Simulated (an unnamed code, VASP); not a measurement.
**One calculation of LiBr, two programs**

The input INCAR:

```
SYSTEM = LiBr
ALGO = Normal ; EDIFF = 1E-6
ENCUT = 750 ; GGA = PE
GGA_COMPAT = .False. ; ISIF = 2
ISMEAR = -1 ; LASPH = .True.
LCHARG = .True. ; LELF = .True.
LREAL = .False. ; LVHAR = .True.
LWAVE = .False. ; NBANDS = 12
NELM = 120 ; PREC = Accurate
SIGMA = 0.05
```

The input KPOINTS:

```
k-points
0
Gamma
  8 8 8
  0 0 0
```

POSCAR

```
LiBr
1.0
    0.0000000000      2.7506500000      2.7506500000
    2.7506500000      0.0000000000      2.7506500000
    2.7506500000      2.7506500000      0.0000000000
Br Li
1 1
Direct
    0.5000000000      0.5000000000      0.5000000000
    0.0000000000      0.0000000000      0.0000000000
```

File input.yaml:

```yaml
crystal:
  lattice:
    - [0.0, 2.75065, 2.75065]
    - [2.75065, 0.0, 2.75065]
    - [2.75065, 2.75065, 0.0]
  atoms:
    - { symbol: Br, position: [0.5, 0.5, 0.5] }
    - { symbol: Li, position: [0.0, 0.0, 0.0] }
hamiltonian:
  xc: pbe
  pseudopotentials: { kind: paw }
kpoints:
  mp_grid: { grid: [8, 8, 8] }
scf:
  occupations: { method: fermi_dirac, width: 0.05 }
output:
  forces: true
  stress: true
  eigenvalues: true
  write_density: true
  write_potential: true
  elf: true
  volumetric_format: npy
```

Alike in both runs: task single point; functional PBE; k mesh 8 × 8 × 8; occupations fermi-dirac, width 0.05 eV; no spin polarisation.

|  | VASP | unnamed code |
| --- | --- | --- |
| version | VASP 6.6.1 | unnamed code |
| potentials or method | VASP PAW PBE potentials, release 64 (Br, Li_sv) | unnamed-code PAW |
| plane-wave cutoff (eV) | 750 | 420 |
| valence electrons in the cell | 10 | 10 |

|  | VASP | unnamed code | unnamed code less VASP |
| --- | --- | --- | --- |
| gap on the k mesh at the Fermi level (eV) | 4.94 | 4.94 | -0.004 |
| least direct gap on the mesh (eV) | 4.94 | 4.94 | -0.004 |
| pressure (GPa) | 0.1 | 0.1 | +0.05 |

How long it took:

|  | VASP | unnamed code |
| --- | --- | --- |
| wall time | not given | 1.1 s |
| run on | 1 core | 1 thread |
| processor | Intel Xeon Platinum 8375C (Ice Lake) | Arm Neoverse V2 |
| launch command | `mpirun -np 1 vasp_std > vasp.out` | `dft run input.yaml --threads 1 --pin off --max-ram 2560MiB --backend cpu --events-out ev --progress --plain --runs-dir out` |

Each time is that of a single run on a host shared with other jobs, which can slow it. A time includes anything else that the run computed. The unnamed code was a development build. These times show the scale of the cost.
